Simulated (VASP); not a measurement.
# Ru (P6_3/mmc) in VASP: notebook

The runs below take Ru through single point, with PBE.

All numbers are computed with VASP 6.6.1; they aren't measurements. Logs are shortened: lines on timing, memory, paths and dates and some standing lists are left out, and cuts for length are marked.

## Step 1: The cell of the first run

Symmetry: P6_3/mmc, No. 194, hexagonal system. The conventional cell has a = 2.930 Å, b = 2.930 Å, c = 3.703 Å, α = 90.00°, β = 90.00°, γ = 120.00°. Ru (site symmetry -6m2) has 12 Ru at 2.51 to 2.93 Å within 3.3 Å.

## Step 2: Single point, PBE

INCAR

```
SYSTEM = Ru
  PREC = Accurate
  ENCUT = 520
  EDIFF = 1E-7
  ISMEAR = 0
  SIGMA = 0.15
  LREAL = .FALSE.
  LASPH = .TRUE.
  NELM = 60
  ALGO = Fast
  ISIF = 2
  LWAVE = .FALSE.
  LCHARG = .TRUE.
  GGA = PE
  LELF = .TRUE.
  LVHAR = .TRUE.
  NBANDS = 21
```

KPOINTS

```
regular mesh
0
G
  30 30 16
  0 0 0
```

POSCAR

```
Ru
1.0
    2.9300582066      0.0000000000      0.0000000000
   -1.4650291033      2.5375048415      0.0000000000
    0.0000000000      0.0000000000      3.7028437034
Ru
2
Direct
    0.3333333333      0.6666666667      0.2500000000
    0.6666666667      0.3333333333      0.7500000000
```

Potentials or basis: VASP PAW PBE potentials, release 64 (Ru_pv).

Started as:

```
cat potpaw_PBE.64/Ru_pv/POTCAR > POTCAR
mpirun -np 1 vasp_std > vasp.out
```

OUTCAR:

```text
SYSTEM = Ru
   PREC = Accurate
   ENCUT = 520
   EDIFF = 1E-7
   ISMEAR = 0
   LREAL = .FALSE.
   LASPH = .TRUE.
   NELM = 60
   ISIF = 2
   GGA = PE

 ion  position               nearest neighbor table
   1  0.333  0.667  0.250-   2 2.51   2 2.51   2 2.51   2 2.51   2 2.51   2 2.51
   2  0.667  0.333  0.750-   1 2.51   1 2.51   1 2.51   1 2.51   1 2.51   1 2.51

  LATTYP: Found a hexagonal cell.
 ALAT       =     2.9300582066
 C/A-ratio  =     1.2637440768

  Lattice vectors:

 A1 = (   2.9300582066,   0.0000000000,   0.0000000000)
 A2 = (  -1.4650291033,   2.5375048415,   0.0000000000)
 A3 = (   0.0000000000,   0.0000000000,   3.7028437034)

Analysis of symmetry for initial positions (statically):
=====================================================================
 Subroutine PRICEL returns:
 Original cell was already a primitive cell.

 Routine SETGRP: Setting up the symmetry group for a
 hexagonal supercell.

 Subroutine GETGRP returns: Found 24 space group operations
 (whereof 12 operations were pure point group operations)
 out of a pool of 24 trial point group operations.

The static configuration has the point symmetry D_3d.
 The point group associated with its full space group is D_6h.

Analysis of symmetry for dynamics (positions and initial velocities):
=====================================================================
 Subroutine PRICEL returns:
 Original cell was already a primitive cell.

 Routine SETGRP: Setting up the symmetry group for a
 hexagonal supercell.

 Subroutine GETGRP returns: Found 24 space group operations
 (whereof 12 operations were pure point group operations)
 out of a pool of 24 trial point group operations.

The dynamic configuration has the point symmetry D_3d.
 The point group associated with its full space group is D_6h.

 Subroutine INISYM returns: Found 24 space group operations
 (whereof 12 operations are pure point group operations),
 and found     1 'primitive' translations

----------------------------------------------------------------------------------------

                                     Primitive cell

  volume of cell :      27.5308

  direct lattice vectors                    reciprocal lattice vectors
     2.930058207  0.000000000  0.000000000     0.341290148  0.197043959  0.000000000
    -1.465029103  2.537504842  0.000000000     0.000000000  0.394087918  0.000000000
     0.000000000  0.000000000  3.702843703     0.000000000  0.000000000  0.270062709

  length of vectors
     2.930058207  2.930058207  3.702843703     0.394087918  0.394087918  0.270062709

  position of ions in fractional coordinates (direct lattice)
     0.333333333  0.666666667  0.250000000
     0.666666667  0.333333333  0.750000000
[... 79 lines left out ...]
   EDIFFG = 0.1E-05   stopping-criterion for IOM
   NSW    =      0    number of steps for IOM
   IBRION =     -1    ionic relax: 0-MD 1-quasi-New 2-CG
   NFREE  =      0    steps in history (QN), initial steepest desc. (CG)
   ISIF   =      2    stress and relaxation
   ISYM   =      2    0-nonsym 1-usesym 2-fastsym
   POTIM  = 0.5000    time-step for ionic-motion
   TEBEG  =    0.0;   TEEND  =   0.0 temperature during run
   PSTRESS=    0.0 pullay stress
   NELECT =      28.0000    total number of electrons
   NUPDOWN=      -1.0000    fix difference up-down
   EMIN   =  10.00;   EMAX   =-10.00  energy-range for DOS
   EFERMI =   0.00;   METHOD = LEGACY
   ISMEAR =     0;   SIGMA  =   0.15  broadening in eV -4-tet -1-fermi 0-gaus
   EFERMI_NEDOS =   21; number of points for ismear=-14 and -15
   IALGO  =     68    algorithm
   IMIX   =      4    mixing-type and parameters
     AMIX     =   0.40;   BMIX     =  1.00
     AMIX_MAG =   1.60;   BMIX_MAG =  1.00
  volume/ion in A,a.u.               =      13.77        92.89
  Fermi-wavevector in a.u.,A,eV,Ry     =   1.646347  3.111144 36.878020  2.710458
  Thomas-Fermi vector in A             =   2.735990
   LORBIT       =      0    0 simple, 1 ext, 2 COOP (PROOUT), +10 PAW based schemes
   GGA     = PE    functional components
   LHFCALC =     F    Hartree Fock is set to
   AEXX    =    0.0000 exact exchange contribution
   IVDW    =     0    specifies the selected vdW correction
   LEPSILON=     F    determine dielectric tensor
   LRPA    =     F    only Hartree local field effects (RPA)
 non-spin polarized calculation
 RMM-DIIS sequential band-by-band and
 Gauss-broadening in eV      SIGMA  =   0.15
  energy-cutoff  :      520.00
  volume of cell :       27.53
 maximum number of plane-waves:       788
 NGX is ok and might be reduce to    24

 number of electron      27.9999988 magnetization

 Free energy of the ion-electron system (eV)
  ---------------------------------------------------
  ext. energy  EPLUGINS =         0.00000000
  ---------------------------------------------------
  free energy    TOTEN  =       -17.46663417 eV

  energy without entropy =      -17.44788130  energy(sigma->0) =      -17.45725774

 E-fermi :  12.7446     XC(G=0): -13.9759

 val. band max:       12.7435195276   @ k =   0.4000   0.0667   0.0000
 cond. band min:      12.7499912926   @ k =   0.1000   0.0667   0.0625
 fundamental gap:      0.0064717650
 Fermi energy:        12.7445627106

 k-point     1 :       0.0000    0.0000    0.0000
  band No.  band energies     occupation
      1     -31.2281      2.00000
      2     -30.3095      2.00000
      3     -30.3095      2.00000
      4     -29.8652      2.00000
      5     -29.8652      2.00000
      6     -29.7169      2.00000
[... 565 lines left out ...]
     20      23.6075      0.00000
     21      25.5385      0.00000

 [... further k-points ...]

------------------------ aborting loop because EDIFF is reached ----------------------------------------

  FORCE on cell =-STRESS in cart. coord.  units (eV):
  Direction    XX          YY          ZZ          XY          YZ          ZX
  --------------------------------------------------------------------------------------
  -------------------------------------------------------------------------------------
  Total       -0.7682343     -0.7682343     10.4398169      0.0000000     -0.0000000      0.0000000
  in kB      -44.7080563    -44.7080564    607.5540984      0.0000000     -0.0000000      0.0000000
  external PRESSURE =     172.7126619 kB  Pullay stress =       0.0000000 kB

 VOLUME and BASIS-vectors are now :
 -----------------------------------------------------------------------------
  energy-cutoff  :      520.00
  volume of cell :       27.53
      direct lattice vectors                 reciprocal lattice vectors
     2.930058207  0.000000000  0.000000000     0.341290148  0.197043959  0.000000000
    -1.465029103  2.537504842  0.000000000     0.000000000  0.394087918  0.000000000
     0.000000000  0.000000000  3.702843703     0.000000000  0.000000000  0.270062709

 POSITION                                       TOTAL-FORCE (eV/Angst)
 -----------------------------------------------------------------------------------
     -0.00000      1.69167      0.92571         0.000000      0.000000      0.000000
      1.46503      0.84583      2.77713        -0.000000     -0.000000      0.000000
 -----------------------------------------------------------------------------------
    total drift:                               -0.000000      0.000000     -0.000000

  FREE ENERGIE OF THE ION-ELECTRON SYSTEM (eV)
  ---------------------------------------------------
  free  energy   TOTEN  =       -17.4666341729 eV

  energy  without entropy=      -17.4478812989  energy(sigma->0) =      -17.45725774
```

OSZICAR:

```text
N       E                     dE             d eps       ncg     rms          rms(c)
DAV:   1     0.290126753343E+03    0.29013E+03   -0.17587E+04 34494   0.148E+03
DAV:   2    -0.126673334795E+02   -0.30279E+03   -0.29345E+03 35416   0.444E+02
DAV:   3    -0.185148248967E+02   -0.58475E+01   -0.58138E+01 39443   0.694E+01
DAV:   4    -0.185608800633E+02   -0.46055E-01   -0.45992E-01 44842   0.580E+00
DAV:   5    -0.185614161363E+02   -0.53607E-03   -0.53303E-03 38331   0.561E-01    0.184E+01
RMM:   6    -0.175419150296E+02    0.10195E+01   -0.21698E+00 35037   0.123E+01    0.594E+00
RMM:   7    -0.174729030703E+02    0.69012E-01   -0.30441E-01 37352   0.418E+00    0.152E+00
RMM:   8    -0.174671180480E+02    0.57850E-02   -0.33895E-02 38278   0.167E+00    0.157E-01
RMM:   9    -0.174665680653E+02    0.54998E-03   -0.38561E-03 39412   0.574E-01    0.443E-02
RMM:  10    -0.174666298593E+02   -0.61794E-04   -0.60690E-04 40816   0.227E-01    0.148E-02
RMM:  11    -0.174666309316E+02   -0.10723E-05   -0.11949E-04 42518   0.927E-02    0.703E-03
RMM:  12    -0.174666344791E+02   -0.35475E-05   -0.30245E-05 43687   0.475E-02    0.471E-03
RMM:  13    -0.174666360112E+02   -0.15320E-05   -0.64881E-06 45035   0.207E-02    0.970E-03
RMM:  14    -0.174666344820E+02    0.15292E-05   -0.10860E-06 41770   0.942E-03    0.340E-03
RMM:  15    -0.174666341583E+02    0.32369E-06   -0.21830E-07 29683   0.321E-03    0.172E-03
RMM:  16    -0.174666341729E+02   -0.14573E-07   -0.38159E-08 25512   0.145E-03
   1 F= -.17466634E+02 E0= -.17457258E+02  d E =-.187529E-01
```

Run time: 11 min. Hardware: 1 thread of Intel Xeon 8259CL, shared host; peak memory 0.46 GiB.

What came out:

| Quantity | Value |
| --- | --- |
| Free energy | -17.4666 eV |
| Pressure | 17.3 GPa |
| Band gap on the k mesh | zero (bands 14 and 15 overlap by 2.37 eV) |

Stress tensor (GPa, compression positive):
```
-4.47  0.00  0.00
 0.00 -4.47  0.00
 0.00  0.00 60.76
```

Caveat: the stress differs along the axes, from -4 to 61 GPa.

## Step 3: Single point, PBE

INCAR

```
ALGO     = Fast           # electronic algorithm
EDIFF    = 1E-6           # SCF threshold, eV
ENCUT    = 520            # plane-wave cutoff, eV
GGA      = PE             # functional
ISIF     = 2              # what is computed and relaxed
ISMEAR   = 0              # smearing method
LASPH    = T              # aspherical terms in the spheres
LCHARG   = F              # write CHGCAR
LREAL    = F              # projectors in reciprocal space
LWAVE    = F              # write WAVECAR
NBANDS   = 21             # bands
NELM     = 80             # most SCF steps
PREC     = Accurate       # precision mode
SIGMA    = 0.15           # smearing width, eV
```

KPOINTS

```
k-points
0
Gamma
  30 30 16
```

POSCAR

```
Ru
1.0
    2.4922510793      0.0000000000      0.0000000000
   -1.2461255397      2.1583527473      0.0000000000
    0.0000000000      0.0000000000      5.1180472516
Ru
2
Direct
    0.3333333333      0.6666666667      0.2500000000
    0.6666666667      0.3333333333      0.7500000000
```

Potentials or basis: VASP PAW PBE potentials, release 64 (Ru_pv).

Started as:

```
cat potpaw_PBE.64/Ru_pv/POTCAR > POTCAR
mpirun -np 1 vasp_std > vasp.out
```

It took 11 min on 1 thread of Intel Xeon 8259CL, shared host; peak memory 0.45 GiB.

It converged, with:

```yaml
Free_energy: -16.8908 eV
Pressure: 24.0 GPa
Band_gap_on_the_k_mesh: zero (bands 14 and 15 overlap by 2.11 eV)
```

Stress tensor (GPa, compression positive):
```
 54.34   0.00   0.00
  0.00  54.34   0.00
  0.00   0.00 -36.63
```

Levels at points of the mesh, in eV from the Fermi level:
```tsv
k point	band 11	band 12	band 13	band 14	band 15	band 16	band 17	band 18
(0.00, 0.00, 0.00)	-2.55	-2.34	-2.34	-1.13	0.47	0.47	1.39	1.39
(0.50, 0.00, 0.00)	-2.07	-1.17	-0.81	0.98	3.02	3.10	4.37	6.48
(0.00, 0.00, 0.50)	-2.49	-2.49	-2.49	-2.49	0.98	0.98	0.98	0.98
(0.50, 0.00, 0.50)	-0.21	-0.21	0.29	0.29	3.06	3.06	3.50	3.50
```

Caveat: the stress differs along the axes, from -37 to 54 GPa.
